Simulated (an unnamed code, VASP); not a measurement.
**SrV3 in VASP and in the unnamed code**

```
Sr V
1.0
     5.92544    0.00000    0.00000
    -2.96272    5.13158    0.00000
     0.00000    0.00000    4.75608
Sr V
2 6
Direct
  0.33333 0.66667 0.25000
  0.66667 0.33333 0.75000
  0.83300 0.66600 0.25000
  0.16700 0.83300 0.75000
  0.33400 0.16700 0.25000
  0.16700 0.33400 0.75000
  0.83300 0.16700 0.25000
  0.66600 0.83300 0.75000
```

Alike in both runs: task single point; functional PBE; k mesh 6 × 6 × 4; occupations gaussian, width 0.1 eV; collinear spin.

|  | VASP | unnamed code |
| --- | --- | --- |
| version | VASP 6.6.1 | unnamed code |
| potentials or method | VASP PAW PBE potentials, release 64 (Sr_sv, V_sv) | scalar-relativistic, plane waves, PAW |
| plane-wave cutoff (eV) | 520 | 420 |
| valence electrons in the cell | 98 | 98 |

```csv
,VASP,unnamed code,unnamed code less VASP
gap on the k mesh at the Fermi level (eV),none,none,-
pressure (GPa),2.0,1.7,-0.38
"traceless stress, the component that is largest in VASP (GPa)",-1.48,-1.51,-0.028
rms of the force components (eV/Å),0.958,0.954,-0.0045
net moment per atom (μB),0.00,0.00,0.000
```

Atom by atom the forces differ by 0.004 eV/Å (rms over components). A gap of «none» marks a metal or a gap that the smearing closes. The unnamed code's warnings: seeded moment not kept.

Cost of the runs:

|  | VASP | unnamed code |
| --- | --- | --- |
| wall time | not given | 83 s |
| run on | 1 core | 1 thread |
| processor | Intel Xeon Platinum 8559C (Emerald Rapids) | Arm Neoverse V2 |
| launch command | `mpirun -np 1 vasp_std > vasp.out` | `dft run input.yaml --threads 1 --pin off --max-ram 2560MiB --backend cpu --events-out ev --progress --plain --runs-dir out` |

Each run was timed once on a host shared with other jobs, which can slow it. A run may also have computed things that aren't shown. The unnamed code was a development build. These times show the scale of the cost.
